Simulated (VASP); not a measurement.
# InSb (R3m) in VASP: a series of runs, part 2 of 2

VASP 6.6.1. The steps go on from the part before.

## (5) Single point, r2SCAN (epitaxial 111 strain +4.0%)

Contents of POSCAR:

```
InSb
1.0
   -0.1371891961      3.2735043421      3.2735043421
    3.2735043421     -0.1371891961      3.2735043421
    3.2735043421      3.2735043421     -0.1371891961
In Sb
1 1
Direct
   -0.0032587236     -0.0032587236     -0.0032587236
    0.2532587236      0.2532587236      0.2532587236
```

Contents of INCAR.step1:

```
SYSTEM = InSb
PREC = Accurate
ENCUT = 520
ISMEAR = -1
SIGMA = 0.02
LREAL = .FALSE.
LASPH = .TRUE.
NELM = 100
NBANDS = 16
GGA = PE
ALGO = Normal
EDIFF = 1E-4
LWAVE = .TRUE.
LCHARG = .FALSE.
```

Contents of INCAR.step2:

```
SYSTEM = InSb
PREC = Accurate
ENCUT = 520
EDIFF = 1E-7
ISMEAR = -1
SIGMA = 0.02
LREAL = .FALSE.
LASPH = .TRUE.
NELM = 100
ALGO = Normal
ISIF = 2
LWAVE = .FALSE.
LCHARG = .FALSE.
METAGGA = R2SCAN
LMIXTAU = .TRUE.
NBANDS = 16
ISTART = 1
```

Contents of KPOINTS:

```
Automatic mesh
0
G
  6 6 6
  0 0 0
```

Potentials or basis: VASP PAW PBE potentials, release 64 (In_d, Sb).

Command:

```sh
cat potpaw_PBE.64/In_d/POTCAR potpaw_PBE.64/Sb/POTCAR > POTCAR
cp INCAR.step1 INCAR
mpirun -np 1 vasp_std > vasp.out
cp INCAR.step2 INCAR
mpirun -np 1 vasp_std > vasp.out
```

OUTCAR:

```text
SYSTEM = InSb
   PREC = Accurate
   ENCUT = 520
   EDIFF = 1E-7
   ISMEAR = -1
   LREAL = .FALSE.
   LASPH = .TRUE.
   NELM = 100
   ISIF = 2
   METAGGA = R2SCAN
   ISTART = 1

 ion  position               nearest neighbor table
   1  0.997  0.997  0.997-   2 2.85   2 2.91   2 2.91   2 2.91
   2  0.253  0.253  0.253-   1 2.85   1 2.91   1 2.91   1 2.91

  LATTYP: Found a trigonal (rhomboedric) cell.
 ALAT       =     4.6314665314
 COS(alpha) =     0.4576890959

  Lattice vectors:

 A1 = (  -0.1371891961,   3.2735043421,   3.2735043421)
 A2 = (   3.2735043421,  -0.1371891961,   3.2735043421)
 A3 = (   3.2735043421,   3.2735043421,  -0.1371891961)

Analysis of symmetry for initial positions (statically):
=====================================================================
 Subroutine PRICEL returns:
 Original cell was already a primitive cell.

 Routine SETGRP: Setting up the symmetry group for a
 trigonal (rhombohedral) supercell.

 Subroutine GETGRP returns: Found  6 space group operations
 (whereof  6 operations were pure point group operations)
 out of a pool of 12 trial point group operations.

The static configuration has the point symmetry C_3v.

Analysis of symmetry for dynamics (positions and initial velocities):
=====================================================================
 Subroutine PRICEL returns:
 Original cell was already a primitive cell.

 Routine SETGRP: Setting up the symmetry group for a
 trigonal (rhombohedral) supercell.

 Subroutine GETGRP returns: Found  6 space group operations
 (whereof  6 operations were pure point group operations)
 out of a pool of 12 trial point group operations.

The dynamic configuration has the point symmetry C_3v.

 Subroutine INISYM returns: Found  6 space group operations
 (whereof  6 operations are pure point group operations),
 and found     1 'primitive' translations

----------------------------------------------------------------------------------------

                                     Primitive cell

  volume of cell :      74.5643

  direct lattice vectors                    reciprocal lattice vectors
    -0.137189196  3.273504342  3.273504342    -0.143460123  0.149735378  0.149735378
     3.273504342 -0.137189196  3.273504342     0.149735378 -0.143460123  0.149735378
     3.273504342  3.273504342 -0.137189196     0.149735378  0.149735378 -0.143460123

  length of vectors
     4.631466531  4.631466531  4.631466531     0.255777586  0.255777586  0.255777586

  position of ions in fractional coordinates (direct lattice)
     0.996741276  0.996741276  0.996741276
     0.253258724  0.253258724  0.253258724

  ion indices of the primitive-cell ions
   primitive index   ion index
                 1           1
                 2           2

----------------------------------------------------------------------------------------

 KPOINTS: Automatic mesh

Automatic generation of k-mesh.
 Grid dimensions read from file:
 generate k-points for:    6    6    6

 Generating k-lattice:

  Cartesian coordinates                     Fractional coordinates (reciprocal lattice)
    -0.023910020  0.024955896  0.024955896     0.166666667  0.000000000  0.000000000
     0.024955896 -0.023910020  0.024955896     0.000000000  0.166666667  0.000000000
     0.024955896  0.024955896 -0.023910020     0.000000000  0.000000000  0.166666667

  Length of vectors
     0.042629598  0.042629598  0.042629598

  Shift w.r.t. Gamma in fractional coordinates (k-lattice)
     0.000000000  0.000000000  0.000000000

 Subroutine IBZKPT returns following result:
 ===========================================

 Found     32 irreducible k-points:

 Following reciprocal coordinates:
            Coordinates               Weight
  0.000000  0.000000  0.000000      1.000000
  0.166667 -0.000000 -0.000000      6.000000
  0.333333  0.000000 -0.000000      6.000000
  0.500000 -0.000000 -0.000000      3.000000
  0.166667  0.166667 -0.000000      6.000000
  0.333333  0.166667 -0.000000     12.000000
[... 16 lines left out ...]
  0.500000  0.500000  0.166667      6.000000
 -0.333333  0.500000  0.166667     12.000000
 [... further k-points ...]
   k-points           NKPTS =     32   k-points in BZ     NKDIM =     32   number of bands    NBANDS=     16
   number of dos      NEDOS =    301   number of ions     NIONS =      2
   total plane-waves  NPLWV =  46656
   dimension x,y,z NGX =    36 NGY =   36 NGZ =   36
   dimension x,y,z NGXF=    72 NGYF=   72 NGZF=   72
   ions per type =               1   1
   NGX,Y,Z   is equivalent  to a cutoff of  12.92, 12.92, 12.92 a.u.
   NGXF,Y,Z  is equivalent  to a cutoff of  25.84, 25.84, 25.84 a.u.
 SYSTEM =  InSb
   PREC   = accura    normal or accurate (medium, high low for compatibility)
   ISTART =      1    job   : 0-new  1-cont  2-samecut
   ICHARG =      0    charge: 1-file 2-atom 10-const
   ISPIN  =      1    spin polarized calculation?
   LNONCOLLINEAR =      F non collinear calculations
   LSORBIT =      F    spin-orbit coupling
   LASPH  =      T    aspherical Exc in radial PAW
   ENCUT  =  520.0 eV  38.22 Ry    6.18 a.u.   8.61  8.61  8.61*2*pi/ulx,y,z
   NELM   =    100;   NELMIN=  2; NELMDL=  0     # of ELM steps
   EDIFF  = 0.1E-06   stopping-criterion for ELM
   LREAL  =      F    real-space projection
   EDIFFG = 0.1E-05   stopping-criterion for IOM
   NSW    =      0    number of steps for IOM
   IBRION =     -1    ionic relax: 0-MD 1-quasi-New 2-CG
   NFREE  =      0    steps in history (QN), initial steepest desc. (CG)
   ISIF   =      2    stress and relaxation
   ISYM   =      2    0-nonsym 1-usesym 2-fastsym
   POTIM  = 0.5000    time-step for ionic-motion
   TEBEG  =    0.0;   TEEND  =   0.0 temperature during run
   PSTRESS=    0.0 pullay stress
   NELECT =      18.0000    total number of electrons
   NUPDOWN=      -1.0000    fix difference up-down
   EMIN   =  10.00;   EMAX   =-10.00  energy-range for DOS
   EFERMI =   0.00;   METHOD = LEGACY
   ISMEAR =    -1;   SIGMA  =   0.02  broadening in eV -4-tet -1-fermi 0-gaus
   EFERMI_NEDOS =   21; number of points for ismear=-14 and -15
   IALGO  =     38    algorithm
   IMIX   =      4    mixing-type and parameters
     AMIX     =   0.40;   BMIX     =  1.00
     AMIX_MAG =   1.60;   BMIX_MAG =  1.00
  volume/ion in A,a.u.               =      37.28       251.59
  Fermi-wavevector in a.u.,A,eV,Ry     =   1.019347  1.926286 14.137375  1.039068
  Thomas-Fermi vector in A             =   2.152855
   LORBIT       =      0    0 simple, 1 ext, 2 COOP (PROOUT), +10 PAW based schemes
   METAGGA = R2SCAN    functional components
   LHFCALC =     F    Hartree Fock is set to
   AEXX    =    0.0000 exact exchange contribution
   IVDW    =     0    specifies the selected vdW correction
   LEPSILON=     F    determine dielectric tensor
   LRPA    =     F    only Hartree local field effects (RPA)
 non-spin polarized calculation
  energy-cutoff  :      520.00
  volume of cell :       74.56
 maximum number of plane-waves:      2028
 NGX is ok and might be reduce to    36
   NGX = 17   NGY = 17   NGZ = 17

 number of electron      17.9999998 magnetization

 Free energy of the ion-electron system (eV)
  ---------------------------------------------------
  ext. energy  EPLUGINS =         0.00000000
  ---------------------------------------------------
  free energy    TOTEN  =       -48.69167112 eV

  energy without entropy =      -48.69166571  energy(sigma->0) =      -48.69166842

 E-fermi :   4.0451     XC(G=0):  -8.8341

 val. band max:        3.8856905262   @ k =   0.0000   0.0000   0.0000
 cond. band min:       4.1725430942   @ k =   0.5000   0.5000   0.5000
 fundamental gap:      0.2868525680
 Fermi energy:         4.0450702821

 k-point     1 :       0.0000    0.0000    0.0000
  band No.  band energies     occupation
      1     -10.9467      2.00000
      2     -10.9402      2.00000
      3     -10.9402      2.00000
      4     -10.8670      2.00000
      5     -10.8670      2.00000
      6      -6.5532      2.00000
[... 8 lines left out ...]
     15      12.5290      0.00000
     16      12.5290      0.00000
[... 419 lines left out ...]
 k-point    24 :      -0.3333    0.5000    0.1667
  band No.  band energies     occupation
      1     -10.9973      2.00000
      2     -10.9179      2.00000
      3     -10.9078      2.00000
      4     -10.8758      2.00000
      5     -10.8621      2.00000
      6      -4.7733      2.00000
[... 8 lines left out ...]
     15      13.6417      0.00000
     16      14.7599      0.00000

 [... further k-points ...]
[... 5 lines left out ...]
  --------------------------------------------------------------------------------------
  -------------------------------------------------------------------------------------
  Total       -0.9730088     -0.9730088     -0.9730088      0.4884719      0.4884719      0.4884719
  in kB      -20.9072130    -20.9072130    -20.9072130     10.4958830     10.4958830     10.4958830
  external PRESSURE =     -20.9072130 kB  Pullay stress =       0.0000000 kB

 VOLUME and BASIS-vectors are now :
 -----------------------------------------------------------------------------
  energy-cutoff  :      520.00
  volume of cell :       74.56
      direct lattice vectors                 reciprocal lattice vectors
    -0.137189196  3.273504342  3.273504342    -0.143460123  0.149735378  0.149735378
     3.273504342 -0.137189196  3.273504342     0.149735378 -0.143460123  0.149735378
     3.273504342  3.273504342 -0.137189196     0.149735378  0.149735378 -0.143460123

 POSITION                                       TOTAL-FORCE (eV/Angst)
 -----------------------------------------------------------------------------------
      6.38893      6.38893      6.38893         0.000673      0.000673      0.000673
      1.62334      1.62334      1.62334        -0.000673     -0.000673     -0.000673
 -----------------------------------------------------------------------------------
    total drift:                               -0.000192     -0.000192     -0.000192

  FREE ENERGIE OF THE ION-ELECTRON SYSTEM (eV)
  ---------------------------------------------------
  free  energy   TOTEN  =       -48.6916711249 eV

  energy  without entropy=      -48.6916657100  energy(sigma->0) =      -48.69166842
```

OSZICAR.step1:

```text
N       E                     dE             d eps       ncg     rms          rms(c)
DAV:   1     0.112684416840E+03    0.11268E+03   -0.77973E+03  1024   0.109E+03
DAV:   2     0.158040232619E+00   -0.11253E+03   -0.10886E+03  1208   0.275E+02
DAV:   3    -0.679394721649E+01   -0.69520E+01   -0.69335E+01  1304   0.713E+01
DAV:   4    -0.699111403241E+01   -0.19717E+00   -0.19714E+00  1328   0.141E+01
DAV:   5    -0.700132971229E+01   -0.10216E-01   -0.10216E-01  1448   0.258E+00    0.358E+00
DAV:   6    -0.690977736490E+01    0.91552E-01   -0.15359E-01  1488   0.547E+00    0.207E+00
DAV:   7    -0.690030463896E+01    0.94727E-02   -0.62278E-02  1344   0.213E+00    0.583E-01
DAV:   8    -0.690152111653E+01   -0.12165E-02   -0.73892E-03  1320   0.940E-01    0.204E-01
DAV:   9    -0.690212817688E+01   -0.60706E-03   -0.79729E-04  1256   0.268E-01    0.770E-02
DAV:  10    -0.690225059530E+01   -0.12242E-03   -0.81481E-05  1120   0.595E-02    0.262E-02
DAV:  11    -0.690230760072E+01   -0.57005E-04   -0.10072E-04  1088   0.743E-02
   1 F= -.69023076E+01 E0= -.69020903E+01  d E =-.434698E-03
```

It took 2.7 min on 1 thread of Intel Xeon Platinum 8259CL at 2.50GHz (Skylake/Cascade Lake), shared host; peak memory 0.23 GiB.

What came out:

```
Free energy            : -48.6917 eV
Pressure               : -2.1 GPa
Band gap on the k mesh : 0.29 eV, indirect (least direct gap 0.37 eV)
```

Stress tensor (GPa, compression positive):
```
-2.09  1.05  1.05
 1.05 -2.09  1.05
 1.05  1.05 -2.09
```

Levels at points of the mesh, in eV from the valence-band top:
| k point | band 5 | band 6 | band 7 | band 8 | band 9 | band 10 | band 11 | band 12 | band 13 | band 14 |
| --- | --- | --- | --- | --- | --- | --- | --- | --- | --- | --- |
| (0.00, 0.00, 0.00) | -14.75 | -10.44 | -0.32 | 0.00 | 0.00 | 0.37 | 3.19 | 3.19 | 3.71 | 6.21 |
| (0.50, 0.00, 0.00) | -14.75 | -9.27 | -5.27 | -0.81 | -0.62 | 0.91 | 4.21 | 4.33 | 6.65 | 8.22 |
| (0.50, 0.50, 0.00) | -14.74 | -8.68 | -5.57 | -2.12 | -1.76 | 1.47 | 2.04 | 7.88 | 8.29 | 9.09 |
| (0.50, 0.50, 0.50) | -14.75 | -9.04 | -5.16 | -1.01 | -1.01 | 0.29 | 3.97 | 3.97 | 6.30 | 8.76 |

Caveat: the cell differs from its parent crystal (epitaxial 111 strain +4.0%); the PAW data sets were made with another functional, which shifts forces and pressure a little; spin-orbit coupling is left out, which moves the levels of the heavy elements. A k mesh can miss the band edges.

## (6) The runs side by side

```tsv
cell	gap on the mesh (eV)	pressure (GPa)
a = 4.651 Å, angles 57.2°, 2 atoms	0.07	2.8
a = 4.646 Å, angles 57.9°, 2 atoms	0.10	2.0
a = 4.631 Å, angles 62.1°, 2 atoms	0.30	-1.6
a = 4.631 Å, angles 62.8°, 2 atoms	0.29	-2.1
```

Alike in all rows: task single point; level r2SCAN; potentials or basis VASP PAW PBE potentials, release 64 (In_d, Sb); no spin polarisation; k mesh 6 × 6 × 6; cutoff (eV) 520; smearing fermi-dirac 0.02 eV.

Caveats: the PAW data sets were made with another functional, which shifts forces and pressure a little; spin-orbit coupling is left out, which moves the levels of the heavy elements.

Absolute energies hang on the potentials; compare differences alone.
